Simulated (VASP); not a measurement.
# WS2 in VASP: single point with r2SCAN+rVV10

Aim: the single point of WS2 with r2SCAN+rVV10.

Program: VASP 6.6.1. These are calculated values, not measurements. Logs are shortened: lines on timing, memory, paths and dates and some standing lists are left out, and cuts for length are marked.

### 1 The cell of the first run

The cell holds a slab with vacuum, 3 atoms: a = 3.202 Å, b = 3.202 Å, c = 24.540 Å, α = 90.00°, β = 90.00°, γ = 120.00°.

### 2 Single point, r2SCAN+rVV10

File POSCAR:

```
WS2
1.0
    3.2015153608      0.0000000000      0.0000000000
   -1.6007576804      2.7725936331      0.0000000000
    0.0000000000      0.0000000000     24.5400000000
S W
2 1
Direct
    0.6666666667      0.3333333333      0.3078624562
    0.6666666667      0.3333333333      0.4343679341
    0.3333333333      0.6666666667      0.3711098594
```

File INCAR.step1:

```
ALGO = Normal
DIPOL = 0.5 0.5 0.371
EDIFF = 1E-5
ENCUT = 440
GGA = PE
GGA_COMPAT = False
IDIPOL = 3
ISMEAR = 0
LASPH = True
LCHARG = False
LDIPOL = True
LREAL = False
LWAVE = True
NBANDS = 20
NELM = 120
NELMDL = -8
PREC = Accurate
SIGMA = 0.04
```

File INCAR.step2:

```
ALGO = Normal
BPARAM = 11.95
CPARAM = 0.0093
DIPOL = 0.5 0.5 0.371
EDIFF = 1E-6
ENCUT = 440
GGA_COMPAT = False
IDIPOL = 3
ISIF = 2
ISMEAR = 0
ISTART = 1
IVDW_NL = 2
LASPH = True
LCHARG = True
LDIPOL = True
LELF = True
LMIXTAU = True
LREAL = False
LUSE_VDW = True
LVACPOTAV = True
LVHAR = True
LWAVE = False
METAGGA = R2SCAN
NBANDS = 20
NELM = 120
PREC = Accurate
SIGMA = 0.04
```

File KPOINTS:

```
k-points
0
Gamma
  12 12 1
```

Potentials or basis: VASP PAW PBE potentials, release 64 (S, W_sv).

The run is started by

```
> cat potpaw_PBE.64/S/POTCAR potpaw_PBE.64/W_sv/POTCAR > POTCAR
> cp INCAR.step1 INCAR
> mpirun -np 1 vasp_std > vasp.out
> cp INCAR.step2 INCAR
> mpirun -np 1 vasp_std > vasp.out
```

OUTCAR:

```text
BPARAM = 11.95
   EDIFF = 1E-6
   ENCUT = 440
   ISIF = 2
   ISMEAR = 0
   ISTART = 1
   IVDW_NL = 2
   LASPH = True
   LREAL = False
   METAGGA = R2SCAN
   NELM = 120
   PREC = Accurate

 ion  position               nearest neighbor table
   1  0.667  0.333  0.308-   3 2.41   3 2.41   3 2.41
   2  0.667  0.333  0.434-   3 2.41   3 2.41   3 2.41
   3  0.333  0.667  0.371-   1 2.41   1 2.41   1 2.41   2 2.41   2 2.41   2 2.41

  LATTYP: Found a hexagonal cell.
 ALAT       =     3.2015153608
 C/A-ratio  =     7.6651201804

  Lattice vectors:

 A1 = (   3.2015153608,   0.0000000000,   0.0000000000)
 A2 = (  -1.6007576804,   2.7725936331,   0.0000000000)
 A3 = (   0.0000000000,   0.0000000000,  24.5400000000)

Analysis of symmetry for initial positions (statically):
=====================================================================
 Subroutine PRICEL returns:
 Original cell was already a primitive cell.

 Routine SETGRP: Setting up the symmetry group for a
 hexagonal supercell.

 Subroutine GETGRP returns: Found  6 space group operations
 (whereof  6 operations were pure point group operations)
 out of a pool of 24 trial point group operations.

The static configuration has the point symmetry C_3v.

Analysis of symmetry for dynamics (positions and initial velocities):
=====================================================================
 Subroutine PRICEL returns:
 Original cell was already a primitive cell.

 Routine SETGRP: Setting up the symmetry group for a
 hexagonal supercell.

 Subroutine GETGRP returns: Found  6 space group operations
 (whereof  6 operations were pure point group operations)
 out of a pool of 24 trial point group operations.

The dynamic configuration has the point symmetry C_3v.

 Subroutine INISYM returns: Found  6 space group operations
 (whereof  6 operations are pure point group operations),
 and found     1 'primitive' translations

----------------------------------------------------------------------------------------

                                     Primitive cell

  volume of cell :     217.8293

  direct lattice vectors                    reciprocal lattice vectors
     3.201515361  0.000000000  0.000000000     0.312352086  0.180336561  0.000000000
    -1.600757680  2.772593633  0.000000000     0.000000000  0.360673121  0.000000000
     0.000000000  0.000000000 24.540000000     0.000000000  0.000000000  0.040749796

  length of vectors
     3.201515361  3.201515361 24.540000000     0.360673121  0.360673121  0.040749796

  position of ions in fractional coordinates (direct lattice)
     0.666666667  0.333333333  0.307862456
     0.666666667  0.333333333  0.434367934
     0.333333333  0.666666667  0.371109859

  ion indices of the primitive-cell ions
   primitive index   ion index
                 1           1
                 2           2
                 3           3

----------------------------------------------------------------------------------------

 KPOINTS: k-points

Automatic generation of k-mesh.
 Grid dimensions read from file:
 generate k-points for:   12   12    1

 Generating k-lattice:

  Cartesian coordinates                     Fractional coordinates (reciprocal lattice)
     0.026029340  0.015028047  0.000000000     0.083333333 -0.000000000  0.000000000
     0.000000000  0.030056093  0.000000000     0.000000000  0.083333333  0.000000000
     0.000000000  0.000000000  0.040749796     0.000000000  0.000000000  1.000000000

  Length of vectors
     0.030056093  0.030056093  0.040749796

  Shift w.r.t. Gamma in fractional coordinates (k-lattice)
     0.000000000  0.000000000  0.000000000

 Subroutine IBZKPT returns following result:
 ===========================================

 Found     19 irreducible k-points:

 Following reciprocal coordinates:
            Coordinates               Weight
  0.000000  0.000000  0.000000      1.000000
  0.083333  0.000000  0.000000      6.000000
  0.166667  0.000000  0.000000      6.000000
  0.250000  0.000000  0.000000      6.000000
  0.333333  0.000000  0.000000      6.000000
  0.416667  0.000000  0.000000      6.000000
[... 11 lines left out ...]
  0.333333  0.250000  0.000000     12.000000
  0.333333  0.333333  0.000000      2.000000
   k-points           NKPTS =     19   k-points in BZ     NKDIM =     19   number of bands    NBANDS=     20
   number of dos      NEDOS =    301   number of ions     NIONS =      3
   total plane-waves  NPLWV =  96768
   dimension x,y,z NGX =    24 NGY =   24 NGZ =  168
   dimension x,y,z NGXF=    48 NGYF=   48 NGZF=  336
   ions per type =               2   1
   NGX,Y,Z   is equivalent  to a cutoff of  12.46, 12.46, 11.38 a.u.
   NGXF,Y,Z  is equivalent  to a cutoff of  24.93, 24.93, 22.76 a.u.
 SYSTEM =  unknown system
   PREC   = accura    normal or accurate (medium, high low for compatibility)
   ISTART =      1    job   : 0-new  1-cont  2-samecut
   ICHARG =      0    charge: 1-file 2-atom 10-const
   ISPIN  =      1    spin polarized calculation?
   LNONCOLLINEAR =      F non collinear calculations
   LSORBIT =      F    spin-orbit coupling
   LASPH  =      T    aspherical Exc in radial PAW
   ENCUT  =  440.0 eV  32.34 Ry    5.69 a.u.   5.48  5.48 41.97*2*pi/ulx,y,z
   NELM   =    120;   NELMIN=  2; NELMDL=  0     # of ELM steps
   EDIFF  = 0.1E-05   stopping-criterion for ELM
   LREAL  =      F    real-space projection
   EDIFFG = 0.1E-04   stopping-criterion for IOM
   NSW    =      0    number of steps for IOM
   IBRION =     -1    ionic relax: 0-MD 1-quasi-New 2-CG
   NFREE  =      0    steps in history (QN), initial steepest desc. (CG)
   ISIF   =      2    stress and relaxation
   ISYM   =      2    0-nonsym 1-usesym 2-fastsym
   POTIM  = 0.5000    time-step for ionic-motion
   TEBEG  =    0.0;   TEEND  =   0.0 temperature during run
   PSTRESS=    0.0 pullay stress
   NELECT =      26.0000    total number of electrons
   NUPDOWN=      -1.0000    fix difference up-down
   EMIN   =  10.00;   EMAX   =-10.00  energy-range for DOS
   EFERMI =   0.00;   METHOD = LEGACY
   ISMEAR =     0;   SIGMA  =   0.04  broadening in eV -4-tet -1-fermi 0-gaus
   EFERMI_NEDOS =   21; number of points for ismear=-14 and -15
   IALGO  =     38    algorithm
   IMIX   =      4    mixing-type and parameters
     AMIX     =   0.40;   BMIX     =  1.00
     AMIX_MAG =   1.60;   BMIX_MAG =  1.00
  volume/ion in A,a.u.               =      72.61       489.99
  Fermi-wavevector in a.u.,A,eV,Ry     =   0.806047  1.523208  8.839870  0.649712
  Thomas-Fermi vector in A             =   1.914406
   LORBIT       =      0    0 simple, 1 ext, 2 COOP (PROOUT), +10 PAW based schemes
   METAGGA = R2SCAN    functional components
   LHFCALC =     F    Hartree Fock is set to
   AEXX    =    0.0000 exact exchange contribution
   IVDW_NL    =     2    kernel type
   BPARAM     =11.9500
   IVDW    =     0    specifies the selected vdW correction
   LEPSILON=     F    determine dielectric tensor
   LRPA    =     F    only Hartree local field effects (RPA)
 non-spin polarized calculation
 Gauss-broadening in eV      SIGMA  =   0.04
  energy-cutoff  :      440.00
  volume of cell :      217.83
 maximum number of plane-waves:      4655
 NGX is ok and might be reduce to    24
   NGX = 11   NGY = 11   NGZ = 83

 dipolmoment           0.000000      0.000000      0.000002 electrons x Angstroem

 number of electron      26.0000002 magnetization

 dipolmoment           0.000000      0.000000     -0.000007 electrons x Angstroem

 Free energy of the ion-electron system (eV)
  ---------------------------------------------------
  ext. energy  EPLUGINS =         0.00000000
  ---------------------------------------------------
  free energy    TOTEN  =       -69.38319338 eV

  energy without entropy =      -69.38319338  energy(sigma->0) =      -69.38319338

 E-fermi :  -2.4238     XC(G=0):  -3.1666

 val. band max:       -2.7777549328   @ k =   0.0000   0.0000   0.0000
 cond. band min:      -1.0378666554   @ k =   0.3333   0.3333   0.0000
 fundamental gap:      1.7398882775
 Fermi energy:        -2.4238106679

 k-point     1 :       0.0000    0.0000    0.0000
  band No.  band energies     occupation
      1     -78.8376      2.00000
      2     -42.4107      2.00000
      3     -42.2788      2.00000
      4     -42.2788      2.00000
      5     -18.2939      2.00000
      6     -16.5437      2.00000
[... 12 lines left out ...]
     19       3.0741      0.00000
     20       3.1458      0.00000

 k-point     2 :       0.0833    0.0000    0.0000
  band No.  band energies     occupation
      1     -78.8364      2.00000
      2     -42.4065      2.00000
      3     -42.3018      2.00000
      4     -42.2841      2.00000
      5     -18.1775      2.00000
      6     -16.5032      2.00000
[... 12 lines left out ...]
     19       3.2102      0.00000
     20       3.4125      0.00000

 k-point     3 :       0.1667    0.0000    0.0000
  band No.  band energies     occupation
      1     -78.8332      2.00000
      2     -42.3950      2.00000
      3     -42.3642      2.00000
      4     -42.2987      2.00000
      5     -17.8463      2.00000
      6     -16.3887      2.00000
[... 12 lines left out ...]
     19       3.6092      0.00000
     20       3.9519      0.00000

 k-point     4 :       0.2500    0.0000    0.0000
  band No.  band energies     occupation
      1     -78.8288      2.00000
      2     -42.4484      2.00000
      3     -42.3792      2.00000
      4     -42.3185      2.00000
      5     -17.3560      2.00000
      6     -16.2213      2.00000
[... 12 lines left out ...]
     19       4.2389      0.00000
     20       4.5872      0.00000

 k-point     5 :       0.3333    0.0000    0.0000
  band No.  band energies     occupation
      1     -78.8244      2.00000
      2     -42.5314      2.00000
      3     -42.3633      2.00000
      4     -42.3382      2.00000
      5     -16.8051      2.00000
      6     -16.0386      2.00000
[... 12 lines left out ...]
     19       4.9473      0.00000
     20       4.9641      0.00000

 k-point     6 :       0.4167    0.0000    0.0000
  band No.  band energies     occupation
      1     -78.8212      2.00000
      2     -42.5915      2.00000
      3     -42.3525      2.00000
      4     -42.3517      2.00000
      5     -16.3450      2.00000
      6     -15.8927      2.00000
[... 12 lines left out ...]
     19       5.2359      0.00000
     20       5.3881      0.00000

 k-point     7 :       0.5000    0.0000    0.0000
  band No.  band energies     occupation
      1     -78.8200      2.00000
      2     -42.6133      2.00000
      3     -42.3578      2.00000
      4     -42.3474      2.00000
      5     -16.1596      2.00000
      6     -15.8364      2.00000
[... 12 lines left out ...]
     19       5.3229      0.00000
     20       5.6659      0.00000
[... 162 lines left out ...]
 k-point    15 :       0.3333    0.1667    0.0000
  band No.  band energies     occupation
      1     -78.8200      2.00000
      2     -42.5716      2.00000
      3     -42.4010      2.00000
      4     -42.3475      2.00000
      5     -16.1811      2.00000
      6     -15.8177      2.00000
[... 12 lines left out ...]
     19       5.9326      0.00000
     20       6.1848      0.00000

 k-point    16 :       0.4167    0.1667    0.0000
  band No.  band energies     occupation
      1     -78.8190      2.00000
      2     -42.5861      2.00000
      3     -42.4102      2.00000
      4     -42.3438      2.00000
      5     -16.0183      2.00000
      6     -15.7635      2.00000
[... 12 lines left out ...]
     19       6.2265      0.00000
     20       6.8890      0.00000

 k-point    17 :       0.2500    0.2500    0.0000
  band No.  band energies     occupation
      1     -78.8200      2.00000
      2     -42.5518      2.00000
      3     -42.4214      2.00000
      4     -42.3475      2.00000
      5     -16.1881      2.00000
      6     -15.8114      2.00000
[... 12 lines left out ...]
     19       5.6178      0.00000
     20       6.2026      0.00000

 k-point    18 :       0.3333    0.2500    0.0000
  band No.  band energies     occupation
      1     -78.8184      2.00000
      2     -42.5558      2.00000
      3     -42.4550      2.00000
      4     -42.3416      2.00000
      5     -15.9366      2.00000
      6     -15.7189      2.00000
[... 12 lines left out ...]
     19       5.2760      0.00000
     20       6.8433      0.00000

 k-point    19 :       0.3333    0.3333    0.0000
  band No.  band energies     occupation
      1     -78.8178      2.00000
      2     -42.5296      2.00000
      3     -42.4952      2.00000
      4     -42.3395      2.00000
      5     -15.8452      2.00000
      6     -15.6797      2.00000
[... 12 lines left out ...]
     19       4.5101      0.00000
     20       7.0608      0.00000

------------------------ aborting loop because EDIFF is reached ----------------------------------------

  FORCE on cell =-STRESS in cart. coord.  units (eV):
  Direction    XX          YY          ZZ          XY          YZ          ZX
  --------------------------------------------------------------------------------------
  -------------------------------------------------------------------------------------
  Total       -0.9048394     -0.9048394      0.0573697     -0.0000000      0.0000000      0.0000000
  in kB       -6.6552704     -6.6552704      0.4219653     -0.0000000      0.0000000      0.0000000
  external PRESSURE =      -4.2961918 kB  Pullay stress =       0.0000000 kB

 VOLUME and BASIS-vectors are now :
 -----------------------------------------------------------------------------
  energy-cutoff  :      440.00
  volume of cell :      217.83
      direct lattice vectors                 reciprocal lattice vectors
     3.201515361  0.000000000  0.000000000     0.312352086  0.180336561  0.000000000
    -1.600757680  2.772593633  0.000000000     0.000000000  0.360673121  0.000000000
     0.000000000  0.000000000 24.540000000     0.000000000  0.000000000  0.040749796

 POSITION                                       TOTAL-FORCE (eV/Angst)
 -----------------------------------------------------------------------------------
      1.60076      0.92420      7.55494         0.000000      0.000000     -0.029905
      1.60076      0.92420     10.65939        -0.000000      0.000000      0.025270
     -0.00000      1.84840      9.10704         0.000000      0.000000      0.004636
 -----------------------------------------------------------------------------------
    total drift:                               -0.000000      0.000001      0.001067

  FREE ENERGIE OF THE ION-ELECTRON SYSTEM (eV)
  ---------------------------------------------------
  free  energy   TOTEN  =       -69.3831933794 eV

  energy  without entropy=      -69.3831933794  energy(sigma->0) =      -69.38319338

 vacuum level on the upper side and lower side of the slab         3.090         3.090
```

It took 20 min on 1 thread of Intel Xeon 8259CL, shared host; peak memory 0.7 GiB.

What came out:

```yaml
Free_energy: -69.3832 eV
Largest_force: 0.030 eV/Å
Band_gap_on_the_k_mesh: 1.74 eV (least direct gap 1.84 eV)
```

Forces in eV/Å, atoms in the order of the input:
```
S    0.000  0.000 -0.030
S    0.000  0.000  0.025
W    0.000  0.000  0.005
```

Levels at points of the mesh, in eV from the valence-band top:
```csv
k point,band 10,band 11,band 12,band 13,band 14,band 15,band 16,band 17
"(0.00, 0.00, 0.00)",-2.23,-1.91,-1.91,0.00,2.95,2.95,3.14,3.14
"(0.50, 0.00, 0.00)",-3.72,-2.27,-1.56,-1.04,2.84,3.32,4.32,4.91
```

Caveat: the PAW data sets were made with another functional, which shifts forces and pressure a little; spin-orbit coupling is left out, which moves the levels of the heavy elements.
